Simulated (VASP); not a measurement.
Input of a VASP 6.6.1 run:

Contents of INCAR:

```
PREC     = Accurate       # precision mode
ENCUT    = 500            # plane-wave cutoff, eV
EDIFF    = 1E-6           # SCF threshold, eV
ISMEAR   = -1             # smearing method
SIGMA    = 0.1            # smearing width, eV
LREAL    = False          # projectors in reciprocal space
LASPH    = True           # aspherical terms in the spheres
NELM     = 120            # most SCF steps
ALGO     = Normal         # electronic algorithm
ISIF     = 2              # what is computed and relaxed
LWAVE    = False          # write WAVECAR
LCHARG   = False          # write CHGCAR
NBANDS   = 13             # bands
GGA_COMPAT= False
```

Contents of KPOINTS:

```
Automatic mesh
0
Gamma
  15 15 15
```

POSCAR

```
Pb
1.0
    0.0000000000      2.2533338931      2.2533338931
    2.2533338931      0.0000000000      2.2533338931
    2.2533338931      2.2533338931      0.0000000000
Pb
1
Direct
    0.0000000000      0.0000000000      0.0000000000
```

Potentials or basis: VASP PAW LDA potentials, release 64 (Pb_d).

Command:

```sh
$ cat potpaw_LDA.64/Pb_d/POTCAR > POTCAR
$ mpirun -np 1 vasp_std > vasp.out
```

Question: What does it give for the pressure?

Answer: 22.7 GPa.

Question: What does it give for the band gap on the k mesh?

Answer: Zero (bands 7 and 8 overlap by 11.85 eV).

Caveat: the cell stands under pressure; spin-orbit coupling is left out, which moves the levels of the heavy elements.

Cost: the LDA single point behind this took 13 s of wall time on one MPI rank of Intel Xeon 8481C. The host was shared with other jobs, which can slow a run.
